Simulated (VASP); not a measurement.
Set up this calculation in VASP 6.6.1, as the native input.

| Quantity | Value |
| --- | --- |
| Task | single point |
| Functional | PBE |
| Potentials or basis | VASP PAW PBE potentials, release 64 (Ta_pv, Al, F) |
| Cutoff | 600 eV |
| k mesh | 6 × 6 × 1 |
| Occupations | gaussian, width 0.2 eV |
| Spin | no spin polarisation |
| Dipole correction | no |
| Further INCAR settings | ALGO = Normal; EDIFF = 1e-06; NBANDS = 34 |

The structure of TaAl2F lies in POSCAR:

```
TaAl2F
1.0
    2.9351381117      0.0000000000      0.0000000000
   -1.4675690559      2.5419041684      0.0000000000
    0.0000000000      0.0000000000     16.7254808258
Ta Al F
2 4 2
Direct
    0.0000000000      0.0000000000      0.7074755817
    0.0000000000      0.0000000000      0.2925244183
    0.3333333333      0.6666666667      0.8395763742
    0.6666666667      0.3333333333      0.1604236258
    0.6666666667      0.3333333333      0.5685225846
    0.3333333333      0.6666666667      0.4314774154
    0.6666666667      0.3333333333      0.9132678158
    0.3333333333      0.6666666667      0.0867321842
```

The input as run:

INCAR

```
PREC = Accurate
ENCUT = 600
EDIFF = 1E-6
ISMEAR = 0
SIGMA = 0.2
LREAL = F
LASPH = T
NELM = 120
ALGO = Normal
ISIF = 2
LWAVE = F
LCHARG = F
GGA = PE
NBANDS = 34
GGA_COMPAT = F
```

KPOINTS

```
regular mesh
0
Gamma
  6 6 1
```

Potentials or basis: VASP PAW PBE potentials, release 64 (Ta_pv, Al, F).

Launch:

```sh
$ cat potpaw_PBE.64/Ta_pv/POTCAR potpaw_PBE.64/Al/POTCAR potpaw_PBE.64/F/POTCAR > POTCAR
$ mpirun -np 1 vasp_std > vasp.out
```

Results of the run:

```
Pressure               : 0.3 GPa
Largest force          : 0.021 eV/Å
Band gap on the k mesh : zero (bands 24 and 25 overlap by 2.16 eV)
```

Caveat: the k points lie up to 0.41 Å⁻¹ apart, too coarse for converged energies and pressures of a metal; spin-orbit coupling is left out, which moves the levels of the heavy elements.

It took 46 s on 1 thread of Intel Xeon 8481C (shared host), peak memory 0.27 GiB.
